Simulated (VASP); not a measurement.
# CuI (F-43m) in VASP: single point with PBE

Aim: the single point of CuI with PBE.

All numbers are computed with VASP 6.6.1; they aren't measurements. Logs are shortened: lines on timing, memory, paths and dates and some standing lists are left out, and cuts for length are marked.

## 1. The cell of the first run

Symmetry: F-43m, No. 216, cubic system. Conventional cell: a = 6.078 Å, b = 6.078 Å, c = 6.078 Å, α = 90.00°, β = 90.00°, γ = 90.00°. Cu (site symmetry -43m) has 4 I at 2.63 Å within 3.5 Å. I (site symmetry -43m) has 4 Cu at 2.63 Å within 3.5 Å.

## 2. Single point, PBE

Contents of INCAR:

```
SYSTEM = CuI
ALGO = Normal ; EDIFF = 1E-6
ENCUT = 600 ; GGA = PE
GGA_COMPAT = .False. ; ISIF = 2
ISMEAR = 0 ; LASPH = .True.
LCHARG = .False. ; LREAL = .False.
LWAVE = .False. ; NBANDS = 16
NELM = 120 ; PREC = Accurate
SIGMA = 0.02
```

Contents of KPOINTS:

```
k-points
0
Gamma
  8 8 8
  0 0 0
```

Contents of POSCAR:

```
CuI
1.0
    0.0000000000      3.0387598607      3.0387598607
    3.0387598607      0.0000000000      3.0387598607
    3.0387598607      3.0387598607      0.0000000000
Cu I
1 1
Direct
    0.0000000000      0.0000000000      0.0000000000
    0.2500000000      0.2500000000      0.2500000000
```

Potentials or basis: VASP PAW PBE potentials, release 64 (Cu, I).

The run is started by

```
$ cat potpaw_PBE.64/Cu/POTCAR potpaw_PBE.64/I/POTCAR > POTCAR
$ mpirun -np 1 vasp_std > vasp.out
```

OUTCAR:

```text
SYSTEM = CuI
   EDIFF = 1E-6
   ENCUT = 600
   GGA = PE
   ISIF = 2
   ISMEAR = 0
   LASPH = .True.
   LREAL = .False.
   NELM = 120
   PREC = Accurate

 ion  position               nearest neighbor table
   1  0.000  0.000  0.000-   2 2.63   2 2.63   2 2.63   2 2.63
   2  0.250  0.250  0.250-   1 2.63   1 2.63   1 2.63   1 2.63

  LATTYP: Found a face centered cubic cell.
 ALAT       =     6.0775197214

  Lattice vectors:

 A1 = (   0.0000000000,   3.0387598607,   3.0387598607)
 A2 = (   3.0387598607,   0.0000000000,   3.0387598607)
 A3 = (   3.0387598607,   3.0387598607,   0.0000000000)

Analysis of symmetry for initial positions (statically):
=====================================================================
 Subroutine PRICEL returns:
 Original cell was already a primitive cell.

 Routine SETGRP: Setting up the symmetry group for a
 face centered cubic supercell.

 Subroutine GETGRP returns: Found 24 space group operations
 (whereof 24 operations were pure point group operations)
 out of a pool of 48 trial point group operations.

The static configuration has the point symmetry T_d .

Analysis of symmetry for dynamics (positions and initial velocities):
=====================================================================
 Subroutine PRICEL returns:
 Original cell was already a primitive cell.

 Routine SETGRP: Setting up the symmetry group for a
 face centered cubic supercell.

 Subroutine GETGRP returns: Found 24 space group operations
 (whereof 24 operations were pure point group operations)
 out of a pool of 48 trial point group operations.

The dynamic configuration has the point symmetry T_d .

 Subroutine INISYM returns: Found 24 space group operations
 (whereof 24 operations are pure point group operations),
 and found     1 'primitive' translations

----------------------------------------------------------------------------------------

                                     Primitive cell

  volume of cell :      56.1202

  direct lattice vectors                    reciprocal lattice vectors
     0.000000000  3.038759861  3.038759861    -0.164540807  0.164540807  0.164540807
     3.038759861  0.000000000  3.038759861     0.164540807 -0.164540807  0.164540807
     3.038759861  3.038759861  0.000000000     0.164540807  0.164540807 -0.164540807

  length of vectors
     4.297455408  4.297455408  4.297455408     0.284993038  0.284993038  0.284993038

  position of ions in fractional coordinates (direct lattice)
     0.000000000  0.000000000  0.000000000
     0.250000000  0.250000000  0.250000000

  ion indices of the primitive-cell ions
   primitive index   ion index
                 1           1
                 2           2

----------------------------------------------------------------------------------------

 KPOINTS: k-points

Automatic generation of k-mesh.
 Grid dimensions read from file:
 generate k-points for:    8    8    8

 Generating k-lattice:

  Cartesian coordinates                     Fractional coordinates (reciprocal lattice)
    -0.020567601  0.020567601  0.020567601     0.125000000  0.000000000  0.000000000
     0.020567601 -0.020567601  0.020567601     0.000000000  0.125000000  0.000000000
     0.020567601  0.020567601 -0.020567601     0.000000000  0.000000000  0.125000000

  Length of vectors
     0.035624130  0.035624130  0.035624130

  Shift w.r.t. Gamma in fractional coordinates (k-lattice)
     0.000000000  0.000000000  0.000000000

 Subroutine IBZKPT returns following result:
 ===========================================

 Found     29 irreducible k-points:

 Following reciprocal coordinates:
            Coordinates               Weight
  0.000000  0.000000  0.000000      1.000000
  0.125000  0.000000  0.000000      8.000000
  0.250000  0.000000  0.000000      8.000000
  0.375000  0.000000  0.000000      8.000000
  0.500000  0.000000  0.000000      4.000000
  0.125000  0.125000  0.000000      6.000000
[... 16 lines left out ...]
  0.500000  0.250000  0.125000     48.000000
 -0.375000  0.250000  0.125000     24.000000
 [... further k-points ...]
   k-points           NKPTS =     29   k-points in BZ     NKDIM =     29   number of bands    NBANDS=     16
   number of dos      NEDOS =    301   number of ions     NIONS =      2
   total plane-waves  NPLWV =  46656
   dimension x,y,z NGX =    36 NGY =   36 NGZ =   36
   dimension x,y,z NGXF=    72 NGYF=   72 NGZF=   72
   ions per type =               1   1
   NGX,Y,Z   is equivalent  to a cutoff of  13.93, 13.93, 13.93 a.u.
   NGXF,Y,Z  is equivalent  to a cutoff of  27.85, 27.85, 27.85 a.u.
 SYSTEM =  CuI
   PREC   = accura    normal or accurate (medium, high low for compatibility)
   ISTART =      0    job   : 0-new  1-cont  2-samecut
   ICHARG =      2    charge: 1-file 2-atom 10-const
   ISPIN  =      1    spin polarized calculation?
   LNONCOLLINEAR =      F non collinear calculations
   LSORBIT =      F    spin-orbit coupling
   LASPH  =      T    aspherical Exc in radial PAW
   ENCUT  =  600.0 eV  44.10 Ry    6.64 a.u.   8.58  8.58  8.58*2*pi/ulx,y,z
   NELM   =    120;   NELMIN=  2; NELMDL= -5     # of ELM steps
   EDIFF  = 0.1E-05   stopping-criterion for ELM
   LREAL  =      F    real-space projection
   EDIFFG = 0.1E-04   stopping-criterion for IOM
   NSW    =      0    number of steps for IOM
   IBRION =     -1    ionic relax: 0-MD 1-quasi-New 2-CG
   NFREE  =      0    steps in history (QN), initial steepest desc. (CG)
   ISIF   =      2    stress and relaxation
   ISYM   =      2    0-nonsym 1-usesym 2-fastsym
   POTIM  = 0.5000    time-step for ionic-motion
   TEBEG  =    0.0;   TEEND  =   0.0 temperature during run
   PSTRESS=    0.0 pullay stress
   NELECT =      18.0000    total number of electrons
   NUPDOWN=      -1.0000    fix difference up-down
   EMIN   =  10.00;   EMAX   =-10.00  energy-range for DOS
   EFERMI =   0.00;   METHOD = LEGACY
   ISMEAR =     0;   SIGMA  =   0.02  broadening in eV -4-tet -1-fermi 0-gaus
   EFERMI_NEDOS =   21; number of points for ismear=-14 and -15
   IALGO  =     38    algorithm
   IMIX   =      4    mixing-type and parameters
     AMIX     =   0.40;   BMIX     =  1.00
     AMIX_MAG =   1.60;   BMIX_MAG =  1.00
  volume/ion in A,a.u.               =      28.06       189.36
  Fermi-wavevector in a.u.,A,eV,Ry     =   1.120622  2.117669 17.086121  1.255794
  Thomas-Fermi vector in A             =   2.257270
   LORBIT       =      0    0 simple, 1 ext, 2 COOP (PROOUT), +10 PAW based schemes
   GGA     = PE    functional components
   LHFCALC =     F    Hartree Fock is set to
   AEXX    =    0.0000 exact exchange contribution
   IVDW    =     0    specifies the selected vdW correction
   LEPSILON=     F    determine dielectric tensor
   LRPA    =     F    only Hartree local field effects (RPA)
 non-spin polarized calculation
 Gauss-broadening in eV      SIGMA  =   0.02
  energy-cutoff  :      600.00
  volume of cell :       56.12
 maximum number of plane-waves:      1895
 NGX is ok and might be reduce to    36

 number of electron      18.0000008 magnetization

 Free energy of the ion-electron system (eV)
  ---------------------------------------------------
  ext. energy  EPLUGINS =         0.00000000
  ---------------------------------------------------
  free energy    TOTEN  =        -5.56255125 eV

  energy without entropy =       -5.56255125  energy(sigma->0) =       -5.56255125

 E-fermi :   4.4663     XC(G=0):  -8.9038

 val. band max:        4.3532936971   @ k =   0.0000   0.0000   0.0000
 cond. band min:       5.4777434098   @ k =   0.0000   0.0000   0.0000
 fundamental gap:      1.1244497127
 Fermi energy:         4.4662808603

 k-point     1 :       0.0000    0.0000    0.0000
  band No.  band energies     occupation
      1      -9.6199      2.00000
      2       0.7467      2.00000
      3       0.7467      2.00000
      4       0.7467      2.00000
      5       2.5320      2.00000
      6       2.5320      2.00000
[... 8 lines left out ...]
     15      13.9174      0.00000
     16      13.9174      0.00000

 k-point     2 :       0.1250    0.0000    0.0000
  band No.  band energies     occupation
      1      -9.5488      2.00000
      2       0.4513      2.00000
      3       0.7520      2.00000
      4       0.7520      2.00000
      5       2.5261      2.00000
      6       2.5261      2.00000
[... 8 lines left out ...]
     15      13.2687      0.00000
     16      13.2765      0.00000

 k-point     3 :       0.2500    0.0000    0.0000
  band No.  band energies     occupation
      1      -9.3667      2.00000
      2      -0.2458      2.00000
      3       0.7620      2.00000
      4       0.7620      2.00000
      5       2.5232      2.00000
      6       2.5232      2.00000
[... 8 lines left out ...]
     15      13.0683      0.00000
     16      13.2743      0.00000

 k-point     4 :       0.3750    0.0000    0.0000
  band No.  band energies     occupation
      1      -9.1674      2.00000
      2      -0.9144      2.00000
      3       0.7671      2.00000
      4       0.7671      2.00000
      5       2.5425      2.00000
      6       2.5425      2.00000
[... 8 lines left out ...]
     15      13.9756      0.00000
     16      13.9756      0.00000
[... 324 lines left out ...]
 k-point    22 :       0.3750    0.2500    0.1250
  band No.  band energies     occupation
      1      -9.2256      2.00000
      2      -0.4461      2.00000
      3       0.5296      2.00000
      4       0.7458      2.00000
      5       2.4641      2.00000
      6       2.5687      2.00000
[... 8 lines left out ...]
     15      14.6058      0.00000
     16      15.6520      0.00000

 k-point    23 :       0.5000    0.2500    0.1250
  band No.  band energies     occupation
      1      -9.0603      2.00000
      2      -0.7839      2.00000
      3       0.3068      2.00000
      4       0.7309      2.00000
      5       2.4866      2.00000
      6       2.5472      2.00000
[... 8 lines left out ...]
     15      14.9764      0.00000
     16      15.8104      0.00000

 k-point    24 :      -0.3750    0.2500    0.1250
  band No.  band energies     occupation
      1      -8.9878      2.00000
      2      -0.9273      2.00000
      3       0.2101      2.00000
      4       0.7176      2.00000
      5       2.4693      2.00000
      6       2.5433      2.00000
[... 8 lines left out ...]
     15      15.0850      0.00000
     16      15.6341      0.00000

 [... further k-points ...]

------------------------ aborting loop because EDIFF is reached ----------------------------------------

  FORCE on cell =-STRESS in cart. coord.  units (eV):
  Direction    XX          YY          ZZ          XY          YZ          ZX
  --------------------------------------------------------------------------------------
  -------------------------------------------------------------------------------------
  Total        0.0046494      0.0046494      0.0046494     -0.0000000      0.0000000      0.0000000
  in kB        0.1327366      0.1327366      0.1327366     -0.0000000      0.0000000      0.0000000
  external PRESSURE =       0.1327366 kB  Pullay stress =       0.0000000 kB

 VOLUME and BASIS-vectors are now :
 -----------------------------------------------------------------------------
  energy-cutoff  :      600.00
  volume of cell :       56.12
      direct lattice vectors                 reciprocal lattice vectors
     0.000000000  3.038759861  3.038759861    -0.164540807  0.164540807  0.164540807
     3.038759861  0.000000000  3.038759861     0.164540807 -0.164540807  0.164540807
     3.038759861  3.038759861  0.000000000     0.164540807  0.164540807 -0.164540807

 POSITION                                       TOTAL-FORCE (eV/Angst)
 -----------------------------------------------------------------------------------
      0.00000      0.00000      0.00000        -0.000000     -0.000000      0.000000
      1.51938      1.51938      1.51938         0.000000      0.000000     -0.000000
 -----------------------------------------------------------------------------------
    total drift:                               -0.000000     -0.000000     -0.000000

  FREE ENERGIE OF THE ION-ELECTRON SYSTEM (eV)
  ---------------------------------------------------
  free  energy   TOTEN  =        -5.5625512512 eV

  energy  without entropy=       -5.5625512512  energy(sigma->0) =       -5.56255125
```

Wall time 36 s (1 thread of Intel Xeon 8481C, shared host); peak memory 0.22 GiB.

What came out:

| Property | Result |
| --- | --- |
| Free energy | -5.5626 eV |
| Pressure | 0.0 GPa |
| Band gap on the k mesh | 1.12 eV |

Caveat: spin-orbit coupling is left out, which moves the levels of the heavy elements.
